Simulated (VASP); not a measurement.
# AlIr in VASP: single point with PBEsol

Aim: the single point of AlIr with PBEsol.

Program: VASP 6.6.1. These are calculated values, not measurements. Logs are shortened: lines on timing, memory, paths and dates and some standing lists are left out, and cuts for length are marked.

## (1) The cell of the first run

The cell holds a slab with vacuum, 12 atoms: a = 4.200 Å, b = 5.144 Å, c = 20.062 Å, α = 90.00°, β = 90.00°, γ = 90.00°.

## (2) Single point, PBEsol

Input file INCAR:

```
SYSTEM = AlIr
PREC     = Accurate       ! precision mode
ENCUT    = 400            ! plane-wave cutoff, eV
EDIFF    = 1E-6           ! SCF threshold, eV
ISMEAR   = 1              ! smearing method
SIGMA    = 0.1            ! smearing width, eV
LREAL    = .False.        ! projectors in reciprocal space
LASPH    = .True.         ! aspherical terms in the spheres
NELM     = 120            ! most SCF steps
ALGO     = Normal         ! electronic algorithm
ISIF     = 2              ! what is computed and relaxed
LWAVE    = .False.        ! write WAVECAR
LCHARG   = .False.        ! write CHGCAR
LDIPOL   = .True.       
IDIPOL   = 3            
DIPOL    = 0.5 0.5 0.500
GGA      = PS             ! functional
NBANDS   = 48             ! bands
GGA_COMPAT= .False.      
NELMDL   = -8
```

Input file KPOINTS:

```
Automatic mesh
0
Gamma
  10 8 1
  0 0 0
```

Input file POSCAR:

```
AlIr
1.0
    4.2002143000      0.0000000000      0.0000000000
    0.0000000000      5.1441909000      0.0000000000
    0.0000000000      0.0000000000     20.0625000000
Ir Al
6 6
Direct
    0.0000000000     -0.0345356095      0.3564208709
    0.5000000000      0.6469812563      0.4063801421
    0.0000000000      0.3278202425      0.4710864004
    0.5000000000      0.0055131803      0.5289135995
    0.0000000000      0.6863520563      0.5936198506
    0.5000000000      0.3678689157      0.6435791259
    0.0000000000      0.4702247011      0.3475245945
    0.5000000000      0.1544216430      0.4026012924
    0.0000000000      0.8269557863      0.4728717202
    0.5000000000      0.5063776227      0.5271282772
    0.0000000000      0.1789116359      0.5973987305
    0.5000000000      0.8631085694      0.6524753958
```

Potentials or basis: VASP PAW PBE potentials, release 64 (Ir, Al).

On the command line:

```console
$ cat potpaw_PBE.64/Ir/POTCAR potpaw_PBE.64/Al/POTCAR > POTCAR
$ mpirun -np 1 vasp_std > vasp.out
```

OUTCAR:

```text
SYSTEM = AlIr
   PREC = Accurate
   ENCUT = 400
   EDIFF = 1E-6
   ISMEAR = 1
   LREAL = .False.
   LASPH = .True.
   NELM = 120
   ISIF = 2
   GGA = PS
   NELMDL = -8

 ion  position               nearest neighbor table
   1  0.000  0.965  0.356-   9 2.44   8 2.49   8 2.49   7 2.55   7 2.60   2 2.85   2 2.85   3 2.96

   2  0.500  0.647  0.406-  10 2.53   8 2.53   7 2.58   7 2.58   8 2.61   9 2.65   9 2.65   1 2.85
                             1 2.85   3 2.97   3 2.97   4 3.07
   3  0.000  0.328  0.471-  10 2.55  10 2.55   9 2.57   9 2.58   7 2.58  11 2.65   8 2.66   8 2.66
                             4 2.92   4 2.92   1 2.96   2 2.97   2 2.97   5 3.07
   4  0.500  0.006  0.529-   9 2.55   9 2.55  10 2.57  10 2.58  12 2.58   8 2.65  11 2.66  11 2.66
                             3 2.92   3 2.92   6 2.96   5 2.97   5 2.97   2 3.07
   5  0.000  0.686  0.594-   9 2.53  11 2.53  12 2.58  12 2.58  11 2.61  10 2.65  10 2.65   6 2.85
                             6 2.85   4 2.97   4 2.97   3 3.07
   6  0.500  0.368  0.644-  10 2.44  11 2.49  11 2.49  12 2.55  12 2.60   5 2.85   5 2.85   4 2.96

   7  0.000  0.470  0.348-   1 2.55   2 2.58   2 2.58   3 2.58   1 2.60   8 2.88   8 2.88   9 3.11

   8  0.500  0.154  0.403-   1 2.49   1 2.49   2 2.53   2 2.61   4 2.65   3 2.66   3 2.66   7 2.88
                             7 2.88   9 3.04   9 3.04  10 3.09
   9  0.000  0.827  0.473-   1 2.44   5 2.53   4 2.55   4 2.55   3 2.57   3 2.58   2 2.65   2 2.65
                            10 2.88  10 2.88   8 3.04   8 3.04  11 3.09   7 3.11
  10  0.500  0.506  0.527-   6 2.44   2 2.53   3 2.55   3 2.55   4 2.57   4 2.58   5 2.65   5 2.65
                             9 2.88   9 2.88  11 3.04  11 3.04   8 3.09  12 3.11
  11  0.000  0.179  0.597-   6 2.49   6 2.49   5 2.53   5 2.61   3 2.65   4 2.66   4 2.66  12 2.88
                            12 2.88  10 3.04  10 3.04   9 3.09
  12  0.500  0.863  0.652-   6 2.55   5 2.58   5 2.58   4 2.58   6 2.60  11 2.88  11 2.88  10 3.11

  LATTYP: Found a simple orthorhombic cell.
 ALAT       =     4.2002143000
 B/A-ratio  =     1.2247448660
 C/A-ratio  =     4.7765419969

  Lattice vectors:

 A1 = (   4.2002143000,   0.0000000000,   0.0000000000)
 A2 = (   0.0000000000,   5.1441909000,   0.0000000000)
 A3 = (   0.0000000000,   0.0000000000,  20.0625000000)

Analysis of symmetry for initial positions (statically):
=====================================================================
 Subroutine PRICEL returns:
 Original cell was already a primitive cell.

 Routine SETGRP: Setting up the symmetry group for a
 simple orthorhombic supercell.

 Subroutine GETGRP returns: Found  4 space group operations
 (whereof  2 operations were pure point group operations)
 out of a pool of  8 trial point group operations.

The static configuration has the point symmetry C_1h.
 The point group associated with its full space group is C_2h.

Analysis of symmetry for dynamics (positions and initial velocities):
=====================================================================
 Subroutine PRICEL returns:
 Original cell was already a primitive cell.

 Routine SETGRP: Setting up the symmetry group for a
 simple orthorhombic supercell.

 Subroutine GETGRP returns: Found  4 space group operations
 (whereof  2 operations were pure point group operations)
 out of a pool of  8 trial point group operations.

The dynamic configuration has the point symmetry C_1h.
 The point group associated with its full space group is C_2h.

 Subroutine INISYM returns: Found  4 space group operations
 (whereof  2 operations are pure point group operations),
 and found     1 'primitive' translations

----------------------------------------------------------------------------------------

                                     Primitive cell

  volume of cell :     433.4845

  direct lattice vectors                    reciprocal lattice vectors
     4.200214300  0.000000000  0.000000000     0.238083090  0.000000000  0.000000000
     0.000000000  5.144190900  0.000000000     0.000000000  0.194394030  0.000000000
     0.000000000  0.000000000 20.062500000     0.000000000  0.000000000  0.049844237

  length of vectors
     4.200214300  5.144190900 20.062500000     0.238083090  0.194394030  0.049844237

  position of ions in fractional coordinates (direct lattice)
     0.000000000  0.965464391  0.356420871
     0.500000000  0.646981256  0.406380142
     0.000000000  0.327820243  0.471086400
     0.500000000  0.005513180  0.528913600
     0.000000000  0.686352056  0.593619851
     0.500000000  0.367868916  0.643579126
     0.000000000  0.470224701  0.347524595
     0.500000000  0.154421643  0.402601292
     0.000000000  0.826955786  0.472871720
     0.500000000  0.506377623  0.527128277
     0.000000000  0.178911636  0.597398730
     0.500000000  0.863108569  0.652475396

  ion indices of the primitive-cell ions
   primitive index   ion index
                 1           1
                 2           2
                 3           3
                 4           4
                 5           5
                 6           6
                 7           7
                 8           8
                 9           9
                10          10
                11          11
                12          12

----------------------------------------------------------------------------------------

 KPOINTS: Automatic mesh

Automatic generation of k-mesh.
 Grid dimensions read from file:
 generate k-points for:   10    8    1

 Generating k-lattice:

  Cartesian coordinates                     Fractional coordinates (reciprocal lattice)
     0.023808309  0.000000000  0.000000000     0.100000000  0.000000000  0.000000000
     0.000000000  0.024299254  0.000000000     0.000000000  0.125000000  0.000000000
     0.000000000  0.000000000  0.049844237     0.000000000  0.000000000  1.000000000

  Length of vectors
     0.023808309  0.024299254  0.049844237

  Shift w.r.t. Gamma in fractional coordinates (k-lattice)
     0.000000000  0.000000000  0.000000000

 Subroutine IBZKPT returns following result:
 ===========================================

 Found     30 irreducible k-points:

 Following reciprocal coordinates:
            Coordinates               Weight
  0.000000  0.000000  0.000000      1.000000
  0.100000  0.000000  0.000000      2.000000
  0.200000  0.000000  0.000000      2.000000
  0.300000  0.000000  0.000000      2.000000
  0.400000  0.000000  0.000000      2.000000
  0.500000  0.000000  0.000000      1.000000
[... 16 lines left out ...]
  0.400000  0.375000  0.000000      4.000000
  0.500000  0.375000  0.000000      2.000000
 [... further k-points ...]
   k-points           NKPTS =     30   k-points in BZ     NKDIM =     30   number of bands    NBANDS=     48
   number of dos      NEDOS =    301   number of ions     NIONS =     12
   total plane-waves  NPLWV = 141120
   dimension x,y,z NGX =    28 NGY =   36 NGZ =  140
   dimension x,y,z NGXF=    56 NGYF=   72 NGZF=  280
   ions per type =               6   6
   NGX,Y,Z   is equivalent  to a cutoff of  11.08, 11.63, 11.60 a.u.
   NGXF,Y,Z  is equivalent  to a cutoff of  22.16, 23.27, 23.20 a.u.
 SYSTEM =  AlIr
   PREC   = accura    normal or accurate (medium, high low for compatibility)
   ISTART =      0    job   : 0-new  1-cont  2-samecut
   ICHARG =      2    charge: 1-file 2-atom 10-const
   ISPIN  =      1    spin polarized calculation?
   LNONCOLLINEAR =      F non collinear calculations
   LSORBIT =      F    spin-orbit coupling
   LASPH  =      T    aspherical Exc in radial PAW
   ENCUT  =  400.0 eV  29.40 Ry    5.42 a.u.   6.85  8.39 32.72*2*pi/ulx,y,z
   NELM   =    120;   NELMIN=  2; NELMDL= -8     # of ELM steps
   EDIFF  = 0.1E-05   stopping-criterion for ELM
   LREAL  =      F    real-space projection
   EDIFFG = 0.1E-04   stopping-criterion for IOM
   NSW    =      0    number of steps for IOM
   IBRION =     -1    ionic relax: 0-MD 1-quasi-New 2-CG
   NFREE  =      0    steps in history (QN), initial steepest desc. (CG)
   ISIF   =      2    stress and relaxation
   ISYM   =      2    0-nonsym 1-usesym 2-fastsym
   POTIM  = 0.5000    time-step for ionic-motion
   TEBEG  =    0.0;   TEEND  =   0.0 temperature during run
   PSTRESS=    0.0 pullay stress
   NELECT =      72.0000    total number of electrons
   NUPDOWN=      -1.0000    fix difference up-down
   EMIN   =  10.00;   EMAX   =-10.00  energy-range for DOS
   EFERMI =   0.00;   METHOD = LEGACY
   ISMEAR =     1;   SIGMA  =   0.10  broadening in eV -4-tet -1-fermi 0-gaus
   EFERMI_NEDOS =   21; number of points for ismear=-14 and -15
   IALGO  =     38    algorithm
   IMIX   =      4    mixing-type and parameters
     AMIX     =   0.40;   BMIX     =  1.00
     AMIX_MAG =   1.60;   BMIX_MAG =  1.00
  volume/ion in A,a.u.               =      36.12       243.77
  Fermi-wavevector in a.u.,A,eV,Ry     =   0.899900  1.700565 11.018281  0.809821
  Thomas-Fermi vector in A             =   2.022792
   LORBIT       =      0    0 simple, 1 ext, 2 COOP (PROOUT), +10 PAW based schemes
   GGA     = PS    functional components
   LHFCALC =     F    Hartree Fock is set to
   AEXX    =    0.0000 exact exchange contribution
   IVDW    =     0    specifies the selected vdW correction
   LEPSILON=     F    determine dielectric tensor
   LRPA    =     F    only Hartree local field effects (RPA)
 non-spin polarized calculation
 Methfessel and Paxton  Order N= 1 SIGMA  =   0.10
  energy-cutoff  :      400.00
  volume of cell :      433.48
 maximum number of plane-waves:      7908
 NGX is ok and might be reduce to    28
   NGX = 13   NGY = 17   NGZ = 65

 number of electron      72.0000006 magnetization

 dipolmoment           0.000000      0.000000      0.000001 electrons x Angstroem

 Free energy of the ion-electron system (eV)
  ---------------------------------------------------
  ext. energy  EPLUGINS =         0.00000000
  ---------------------------------------------------
  free energy    TOTEN  =       -87.76390174 eV

  energy without entropy =      -87.77141229  energy(sigma->0) =      -87.76640525

 E-fermi :   0.5902     XC(G=0):  -5.7427

 val. band max:        0.5790711286   @ k =   0.0000   0.5000   0.0000
 cond. band min:       0.6010781998   @ k =   0.4000   0.5000   0.0000
 fundamental gap:      0.0220070711
 Fermi energy:         0.5901603624

 k-point     1 :       0.0000    0.0000    0.0000
  band No.  band energies     occupation
      1     -10.1024      2.00000
      2      -8.3103      2.00000
      3      -6.3531      2.00000
      4      -6.1776      2.00000
      5      -5.6169      2.00000
      6      -5.4845      2.00000
[... 40 lines left out ...]
     47       5.5561      0.00000
     48       5.5886      0.00000
[... 1171 lines left out ...]
     47       6.2632      0.00000
     48       6.2632      0.00000

 [... further k-points ...]

------------------------ aborting loop because EDIFF is reached ----------------------------------------

 vacuum level on the upper side and lower side of the slab       (xc-potential included)        -0.139        -0.139

  FORCE on cell =-STRESS in cart. coord.  units (eV):
  Direction    XX          YY          ZZ          XY          YZ          ZX
  --------------------------------------------------------------------------------------
  -------------------------------------------------------------------------------------
  Total       -5.6633066     -5.4776402      0.5065720      0.0000000     -0.0619969      0.0000000
  in kB      -20.9318243    -20.2455934      1.8723117      0.0000000     -0.2291431      0.0000000
  external PRESSURE =     -13.1017020 kB  Pullay stress =       0.0000000 kB

 VOLUME and BASIS-vectors are now :
 -----------------------------------------------------------------------------
  energy-cutoff  :      400.00
  volume of cell :      433.48
      direct lattice vectors                 reciprocal lattice vectors
     4.200214300  0.000000000  0.000000000     0.238083090  0.000000000  0.000000000
     0.000000000  5.144190900  0.000000000     0.000000000  0.194394030  0.000000000
     0.000000000  0.000000000 20.062500000     0.000000000  0.000000000  0.049844237

 POSITION                                       TOTAL-FORCE (eV/Angst)
 -----------------------------------------------------------------------------------
      0.00000      4.96653      7.15069         0.000000      0.012129     -0.068229
      2.10011      3.32820      8.15300         0.000000     -0.001151     -0.013516
      0.00000      1.68637      9.45117         0.000000     -0.002538      0.001827
      2.10011      0.02836     10.61133         0.000000      0.002538     -0.001827
      0.00000      3.53073     11.90950         0.000000      0.001151      0.013516
      2.10011      1.89239     12.91181         0.000000     -0.012129      0.068229
      0.00000      2.41893      6.97221         0.000000     -0.002053     -0.018953
      2.10011      0.79437      8.07719         0.000000      0.002760      0.001085
      0.00000      4.25402      9.48699         0.000000      0.000662      0.002837
      2.10011      2.60490     10.57551         0.000000     -0.000662     -0.002837
      0.00000      0.92036     11.98531         0.000000     -0.002760     -0.001085
      2.10011      4.44000     13.09029         0.000000      0.002053      0.018953
 -----------------------------------------------------------------------------------
    total drift:                                0.000000     -0.000060      0.000072

  FREE ENERGIE OF THE ION-ELECTRON SYSTEM (eV)
  ---------------------------------------------------
  free  energy   TOTEN  =       -87.7639017351 eV

  energy  without entropy=      -87.7714122882  energy(sigma->0) =      -87.76640525

 vacuum level on the upper side and lower side of the slab         5.353         5.353
```

Run time: 14 min. Hardware: 1 thread of Oxide Virtual Turin-like, shared host; peak memory 0.52 GiB.

Results:

```
Free energy            : -87.7639 eV
Largest force          : 0.069 eV/Å
Band gap on the k mesh : zero (bands 36 and 37 overlap by 0.70 eV)
```

Forces on the atoms (eV/Å):
```
Ir   0.000  0.012 -0.068
Ir   0.000 -0.001 -0.014
Ir   0.000 -0.003  0.002
Ir   0.000  0.003 -0.002
Ir   0.000  0.001  0.014
Ir   0.000 -0.012  0.068
Al   0.000 -0.002 -0.019
Al   0.000  0.003  0.001
Al   0.000  0.001  0.003
Al   0.000 -0.001 -0.003
Al   0.000 -0.003 -0.001
Al   0.000  0.002  0.019
```

Caveat: the PAW data sets were made with another functional, which shifts forces and pressure a little; spin-orbit coupling is left out, which moves the levels of the heavy elements.

The gap in the log of VASP goes by the Fermi energy; the results here count the filled bands.